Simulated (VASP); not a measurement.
YS:

```
Y S
1.0
     0.00000    2.74365    2.74365
     2.74365    0.00000    2.74365
     2.74365    2.74365    0.00000
Y S
1 1
Direct
  0.50000 0.50000 0.50000
  0.00000 0.00000 0.00000
```

| Quantity | Value |
| --- | --- |
| Program | VASP 6.6.1 |
| Task | relaxation of cell and atoms |
| Functional | LDA |
| Potentials or basis | VASP PAW LDA potentials, release 64 (Y_sv, S) |
| Cutoff | 500 eV |
| k mesh | 14 × 14 × 14 |
| Occupations | gaussian, width 0.1 eV |
| Spin | no spin polarisation |

At the start: pressure -3.9 GPa; volume 20.65 Å³/atom.

Where does the relaxation end?

Over 3 steps the energy falls by 9.6 meV/atom and the volume is 19.89 Å³/atom (-3.7 %); space group Fm-3m (No. 225, to 0.1 Å) before and after.

The path:
```
step  energy change (eV)  largest force (eV/Å)  pressure (GPa)  volume (Å³)
   1              0.0000                0.0000           -3.86        41.31
   2             -0.0020                0.0000            4.14        38.40
   3             -0.0192                0.0000           -0.02        39.78
```

Final structure:
```yaml
crystal:
  lattice:
    - [0.00000, 2.70935, 2.70935]
    - [2.70935, 0.00000, 2.70935]
    - [2.70935, 2.70935, 0.00000]
  atoms:
    - { symbol: Y, position: [0.50000, 0.50000, 0.50000] }
    - { symbol: S, position: [0.00000, 0.00000, 0.00000] }
```

Caveat: an odd number of electrons without spin polarisation forces a metal; a magnetic or distorted state may lie lower.

Cost: the LDA cell relaxation behind this (2 atoms in its input) took 1.7 min of wall time on one MPI rank of Intel Xeon (Emerald Rapids). The command was `mpirun -np 1 vasp_std > vasp.out`. The host was shared, so the time is rough.
